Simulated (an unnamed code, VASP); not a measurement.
## One calculation of HPbNO4, two programs

Contents of INCAR:

```
SYSTEM = HPbNO4
PREC = Accurate
ENCUT = 520
EDIFF = 1E-6
ISMEAR = -1
SIGMA = 0.05
LREAL = .FALSE.
LASPH = .TRUE.
NELM = 100
ALGO = Normal
ISIF = 2
LWAVE = .FALSE.
LCHARG = .TRUE.
GGA = PE
LELF = .TRUE.
LVHAR = .TRUE.
NBANDS = 31
```

The input KPOINTS:

```
regular mesh
0
G
  7 5 5
  0 0 0
```

File POSCAR:

```
HPbNO4
1.0
    3.8540400000      0.1438400000      0.0901200000
   -0.2532000000      5.5269800000      0.1647100000
   -0.4819700000     -1.9272000000      5.7202500000
H Pb N O
1 1 1 4
Direct
    0.0941660000      0.6524940000      0.5500540000
    0.6052850000      0.5156420000      0.1550950000
    0.9282200000      0.9662930000      0.9587100000
    0.0164780000      0.1295810000      0.8776250000
    0.7097780000      0.0011380000      0.1286680000
    0.0078160000      0.7445390000      0.8696830000
    0.1047850000      0.5898850000      0.3744560000
```

The input input.yaml:

```yaml
crystal:
  lattice:
    - [3.85404, 0.14384, 0.09012]
    - [-0.2532, 5.52698, 0.16471]
    - [-0.48197, -1.9272, 5.72025]
  atoms:
    - { symbol: H, position: [0.094166, 0.652494, 0.550054] }
    - { symbol: Pb, position: [0.605285, 0.515642, 0.155095] }
    - { symbol: "N", position: [0.92822, 0.966293, 0.95871] }
    - { symbol: O, position: [0.016478, 0.129581, 0.877625] }
    - { symbol: O, position: [0.709778, 0.001138, 0.128668] }
    - { symbol: O, position: [0.007816, 0.744539, 0.869683] }
    - { symbol: O, position: [0.104785, 0.589885, 0.374456] }
kpoints:
  mp_grid: { grid: [7, 5, 5] }
scf:
  occupations: { method: fermi_dirac, width: 0.05 }
hamiltonian:
  xc: pbe
  pseudopotentials: { kind: all_electron, lapw: { basis_error: 0.002 } }
output:
  forces: true
  stress: true
  eigenvalues: true
  populations: true
```

Change from the starting cell: atoms moved at random, drawn with an rms of 0.05 Å.

Alike in both runs: task single point; functional PBE; k mesh 7 × 5 × 5; occupations fermi-dirac, width 0.05 eV; no spin polarisation.

|  | VASP | unnamed code |
| --- | --- | --- |
| version | VASP 6.6.1 | unnamed code |
| potentials or method | VASP PAW PBE potentials, release 64 (H, Pb_d, N, O), cutoff 520 eV | all-electron LAPW, scalar-relativistic |

|  | VASP | unnamed code | unnamed code less VASP |
| --- | --- | --- | --- |
| gap on the k mesh at the Fermi level (eV) | 3.21 | 3.24 | +0.031 |
| least direct gap on the mesh (eV) | 3.30 | 3.34 | +0.035 |
| pressure (GPa) | 1.2 | 0.5 | -0.68 |
| traceless stress, the component that is largest in VASP (GPa) | 4.93 | 4.27 | -0.664 |
| rms of the force components (eV/Å) | 1.373 | 1.240 | -0.1325 |

Atom by atom the forces differ by 0.225 eV/Å (rms over components). The unnamed code ran all-electron here, and VASP with PAW potentials.

Neither program's run includes spin-orbit coupling. Noted on VASP's run: the standard files for N, O and F lose accuracy on very short bonds.

Run times:

|  | VASP | unnamed code |
| --- | --- | --- |
| wall time | not given | 69 s |
| run on | 1 core | 8 threads |
| processor | Intel Xeon Platinum 8259CL (Skylake/Cascade Lake) | AMD EPYC 9R45 (Zen 5) |
| launch command | `mpirun -np 1 vasp_std > vasp.out` | `dft run input.yaml --threads 8 --pin off --max-ram 24576MiB --backend cpu --events-out ev --progress --plain --runs-dir out` |

Each time is that of a single run on a host shared with other jobs, which can slow it. A run may also have computed things that aren't shown. The unnamed code was a development build. These times show the scale of the cost.
